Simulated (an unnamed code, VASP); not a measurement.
**TiAl in VASP and in the unnamed code**

```
Ti Al
1.0
     2.84782    0.00000    0.00000
    -1.42391    2.46629    0.00000
     0.00000    0.00000    4.25035
Ti Al
1 1
Cartesian
  0.0000 0.0000 0.0000
  0.0000 1.6442 2.1252
```

Change from the starting cell: strain +0.000 along x and y, -0.080 along z, atoms carried along.

Alike in both runs: task single point; functional PBEsol; k mesh 24 × 24 × 14; occupations gaussian, width 0.15 eV; no spin polarisation.

|  | VASP | unnamed code |
| --- | --- | --- |
| version | VASP 6.6.1 | unnamed code |
| potentials or method | VASP PAW PBE potentials, release 64 (Ti_sv, Al) | scalar-relativistic, plane waves, PAW |
| plane-wave cutoff (eV) | 520 | 420 |
| valence electrons in the cell | 15 | 15 |

```csv
,VASP,unnamed code,unnamed code less VASP
gap on the k mesh at the Fermi level (eV),none,none,-
pressure (GPa),13.0,13.1,+0.09
"traceless stress, the component that is largest in VASP (GPa)",9.92,9.83,-0.086
```

VASP's potentials were made for PBE, not for PBEsol. A gap of «none» marks a metal or a gap that the smearing closes.

Run times:

- unnamed code: 5 s of wall time on 2 threads of an Intel Xeon 6975P-C (Granite Rapids), started by `dft run input.yaml --threads 2 --pin off --max-ram 5120MiB --backend cpu --events-out ev --progress --plain --runs-dir out`.

Each run was timed once on a shared host, so it is rough. A run may also have computed things that aren't shown. The unnamed code was a development build.
